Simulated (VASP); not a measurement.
The system is SrO.

```
CELL_PARAMETERS angstrom
0.00000 2.58000 2.58000
2.58000 0.00000 2.58000
2.58000 2.58000 0.00000
ATOMIC_POSITIONS crystal
Sr 0.00000 0.00000 0.00000
O 0.50000 0.50000 0.50000
```

Base run:

```yaml
Program: VASP 6.6.1
Functional: r2SCAN
Potentials_or_basis: VASP PAW PBE potentials, release 64 (Sr_sv, O)
Cutoff: 660 eV
k_mesh: 8 × 8 × 8
Occupations: gaussian, width 0.03 eV
Spin: no spin polarisation
```

Its results: band gap on the k mesh 3.75 eV (least direct gap 3.84 eV); pressure 0.4 GPa.

The run is repeated on the same cell with these changes: functional from r2SCAN to LDA; potentials or basis from VASP PAW PBE potentials, release 64 (Sr_sv, O) to VASP PAW LDA potentials, release 64 (Sr_sv, O); cutoff from 660 eV to 600 eV. What comes out?

Band gap on the k mesh 3.11 eV (least direct gap 3.20 eV); pressure -4.6 GPa.

Caveats: the PAW data sets were made with another functional, which shifts forces and pressure a little (at least some runs); the cell stands under tension (at least some runs).

A k mesh can miss the band edges.

Wall time of the runs with 2 atoms in the input: LDA single point, 15 s; r2SCAN single point, 67 s. They ran on one MPI rank of Intel Xeon 8481C. Launch command: `mpirun -np 1 vasp_std > vasp.out`. This isn't a like-for-like benchmark. The hosts were shared, so the times are rough.
